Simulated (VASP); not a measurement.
# SbAs in VASP: a series of runs

The runs below take SbAs through single point, with PBE+D3(BJ).

All numbers are computed with VASP 6.6.1; they aren't measurements. Logs are shortened: lines on timing, memory, paths and dates and some standing lists are left out, and cuts for length are marked.

### Step 1. The cell of the first run

The cell holds a slab with vacuum, 4 atoms: a = 3.824 Å, b = 3.824 Å, c = 20.539 Å, α = 90.00°, β = 90.00°, γ = 120.00°.

### Step 2. Single point, PBE+D3(BJ) (layers slid over each other)

Input file INCAR:

```
SYSTEM = SbAs
PREC = Accurate
ENCUT = 400
EDIFF = 1E-6
ISMEAR = 0
SIGMA = 0.05
LREAL = .FALSE.
LASPH = .TRUE.
NELM = 120
ALGO = Normal
ISIF = 2
LWAVE = .FALSE.
LCHARG = .FALSE.
LDIPOL = .TRUE.
IDIPOL = 3
DIPOL = 0.5 0.5 0.396
GGA = PE
IVDW = 12
NBANDS = 18
GGA_COMPAT = .FALSE.
NELMDL = -8
```

Input file KPOINTS:

```
Automatic mesh
0
G
  9 9 1
  0 0 0
```

Input file POSCAR:

```
SbAs
1.0
    3.8235738405      0.0000000000      0.0000000000
   -1.9117869203      3.3113120791      0.0000000000
    0.0000000000      0.0000000000     20.5389611575
As Sb
2 2
Direct
    0.3333333333      0.6666666667      0.2930761947
    0.6666666667      0.5000000000      0.5730066417
    0.6666666667      0.3333333333      0.2190957939
    0.3333333333      0.8333333333      0.4990262409
```

Potentials or basis: VASP PAW PBE potentials, release 64 (As, Sb).

Command:

```bash
cat potpaw_PBE.64/As/POTCAR potpaw_PBE.64/Sb/POTCAR > POTCAR
mpirun -np 1 vasp_std > vasp.out
```

OUTCAR:

```text
SYSTEM = SbAs
   PREC = Accurate
   ENCUT = 400
   EDIFF = 1E-6
   ISMEAR = 0
   LREAL = .FALSE.
   LASPH = .TRUE.
   NELM = 120
   ISIF = 2
   GGA = PE
   IVDW = 12
   NELMDL = -8
 IVDW          = 12

 ion  position               nearest neighbor table
   1  0.333  0.667  0.293-   3 2.68   3 2.68   3 2.68
   2  0.667  0.500  0.573-   4 2.68   4 2.68   4 2.68
   3  0.667  0.333  0.219-   1 2.68   1 2.68   1 2.68
   4  0.333  0.833  0.499-   2 2.68   2 2.68   2 2.68

  LATTYP: Found a hexagonal cell.
 ALAT       =     3.8235738405
 C/A-ratio  =     5.3716658849

  Lattice vectors:

 A1 = (   3.8235738405,   0.0000000000,   0.0000000000)
 A2 = (  -1.9117869203,   3.3113120791,   0.0000000000)
 A3 = (   0.0000000000,   0.0000000000,  20.5389611575)

Analysis of symmetry for initial positions (statically):
=====================================================================
 Subroutine PRICEL returns:
 Original cell was already a primitive cell.

 Routine SETGRP: Setting up the symmetry group for a
 hexagonal supercell.

 Subroutine GETGRP returns: Found  1 space group operations
 (whereof  1 operations were pure point group operations)
 out of a pool of 24 trial point group operations.

The static configuration has the point symmetry C_1 .

Analysis of symmetry for dynamics (positions and initial velocities):
=====================================================================
 Subroutine PRICEL returns:
 Original cell was already a primitive cell.

 Routine SETGRP: Setting up the symmetry group for a
 hexagonal supercell.

 Subroutine GETGRP returns: Found  1 space group operations
 (whereof  1 operations were pure point group operations)
 out of a pool of 24 trial point group operations.

The dynamic configuration has the point symmetry C_1 .

 Subroutine INISYM returns: Found  1 space group operations
 (whereof  1 operations are pure point group operations),
 and found     1 'primitive' translations

----------------------------------------------------------------------------------------

                                     Primitive cell

  volume of cell :     260.0447

  direct lattice vectors                    reciprocal lattice vectors
     3.823573840  0.000000000  0.000000000     0.261535423  0.150997547  0.000000000
    -1.911786920  3.311312079  0.000000000     0.000000000  0.301995093  0.000000000
     0.000000000  0.000000000 20.538961158     0.000000000  0.000000000  0.048687954

  length of vectors
[... 87 lines left out ...]
   LREAL  =      F    real-space projection
[... 7 lines left out ...]
   TEBEG  =    0.0;   TEEND  =   0.0 temperature during run
   PSTRESS=    0.0 pullay stress
   NELECT =      20.0000    total number of electrons
   NUPDOWN=      -1.0000    fix difference up-down
   EMIN   =  10.00;   EMAX   =-10.00  energy-range for DOS
   EFERMI =   0.00;   METHOD = LEGACY
   ISMEAR =     0;   SIGMA  =   0.05  broadening in eV -4-tet -1-fermi 0-gaus
   EFERMI_NEDOS =   21; number of points for ismear=-14 and -15
   IALGO  =     38    algorithm
   IMIX   =      4    mixing-type and parameters
     AMIX     =   0.40;   BMIX     =  1.00
     AMIX_MAG =   1.60;   BMIX_MAG =  1.00
  volume/ion in A,a.u.               =      65.01       438.72
  Fermi-wavevector in a.u.,A,eV,Ry     =   0.696202  1.315632  6.594712  0.484698
  Thomas-Fermi vector in A             =   1.779187
   LORBIT       =      0    0 simple, 1 ext, 2 COOP (PROOUT), +10 PAW based schemes
   GGA     = PE    functional components
   LHFCALC =     F    Hartree Fock is set to
   AEXX    =    0.0000 exact exchange contribution
   IVDW    =    12    specifies the selected vdW correction
   LEPSILON=     F    determine dielectric tensor
   LRPA    =     F    only Hartree local field effects (RPA)
 non-spin polarized calculation
 Gauss-broadening in eV      SIGMA  =   0.05
  energy-cutoff  :      400.00
  volume of cell :      260.04
 maximum number of plane-waves:      4734
 NGX is ok and might be reduce to    28
   NGX = 13   NGY = 13   NGZ = 67

 number of electron      19.9999999 magnetization

 dipolmoment           0.000000      0.000000      0.040852 electrons x Angstroem

 Free energy of the ion-electron system (eV)
  ---------------------------------------------------
  ext. energy  EPLUGINS =         0.00000000
  ---------------------------------------------------
  free energy    TOTEN  =       -17.41855680 eV

  energy without entropy =      -17.41855680  energy(sigma->0) =      -17.41855680

 E-fermi :  -0.4273     XC(G=0):  -4.7949

 val. band max:       -0.6698876936   @ k =   0.0000   0.0000   0.0000
 cond. band min:       0.3854200820   @ k =   0.0000   0.3333   0.0000
 fundamental gap:      1.0553077757
 Fermi energy:        -0.4273315895

 k-point     1 :       0.0000    0.0000    0.0000
  band No.  band energies     occupation
      1     -13.4319      2.00000
      2     -13.1809      2.00000
      3      -7.7514      2.00000
      4      -7.4321      2.00000
      5      -1.8839      2.00000
      6      -1.0482      2.00000
[... 481 lines left out ...]
      5      -4.2871      2.00000
      6      -3.9856      2.00000
[... 10 lines left out ...]
     17       4.9943      0.00000
     18       5.4937      0.00000

 [... further k-points ...]

------------------------ aborting loop because EDIFF is reached ----------------------------------------

 vacuum level on the upper side and lower side of the slab       (xc-potential included)         0.166        -0.384

 Edisp (eV)   -1.04973

 E8    (eV) :    -0.4820

  FORCE on cell =-STRESS in cart. coord.  units (eV):
  Direction    XX          YY          ZZ          XY          YZ          ZX
  --------------------------------------------------------------------------------------
  -------------------------------------------------------------------------------------
  Total       0.00666     0.01811    -0.10228    -0.00517     0.05562    -0.03094
  in kB       0.04105     0.11159    -0.63017    -0.03184     0.34269    -0.19062
  external pressure =       -0.16 kB  Pullay stress =        0.00 kB

 VOLUME and BASIS-vectors are now :
 -----------------------------------------------------------------------------
  energy-cutoff  :      400.00
  volume of cell :      260.04
      direct lattice vectors                 reciprocal lattice vectors
     3.823573840  0.000000000  0.000000000     0.261535423  0.150997547  0.000000000
    -1.911786920  3.311312079  0.000000000     0.000000000  0.301995093  0.000000000
     0.000000000  0.000000000 20.538961158     0.000000000  0.000000000  0.048687954

 POSITION                                       TOTAL-FORCE (eV/Angst)
 -----------------------------------------------------------------------------------
     -0.00000      2.20754      6.01948         0.002595     -0.005432      0.140810
      1.59316      1.65566     11.76896        -0.001550      0.003215      0.077096
      1.91179      1.10377      4.50000         0.003034     -0.004781     -0.070713
     -0.31863      2.75943     10.24948        -0.004079      0.006998     -0.147193
 -----------------------------------------------------------------------------------
    total drift:                               -0.000105      0.000169     -0.001004

  FREE ENERGIE OF THE ION-ELECTRON SYSTEM (eV)
  ---------------------------------------------------
  free  energy   TOTEN  =       -18.4682839764 eV

  energy  without entropy=      -18.4682839764  energy(sigma->0) =      -18.46828398

 vacuum level on the upper side and lower side of the slab         4.497         3.904
```

Wall time 7.9 min (1 thread of Intel Xeon 8481C, shared host); peak memory 0.39 GiB.

What came out:

```
Free energy                : -18.4683 eV
Largest force              : 0.147 eV/Å
Band gap on the k mesh     : 1.06 eV (least direct gap 1.51 eV)
Dispersion energy per atom : -0.262 eV
```

Forces in eV/Å, atoms in the order of the input:
```
As   0.003 -0.005  0.141
As  -0.002  0.003  0.077
Sb   0.003 -0.005 -0.071
Sb  -0.004  0.007 -0.147
```

Caveat: the cell differs from its parent crystal (layers slid over each other); spin-orbit coupling is left out, which moves the levels of the heavy elements.

(Part 1 of 2 ends here.)
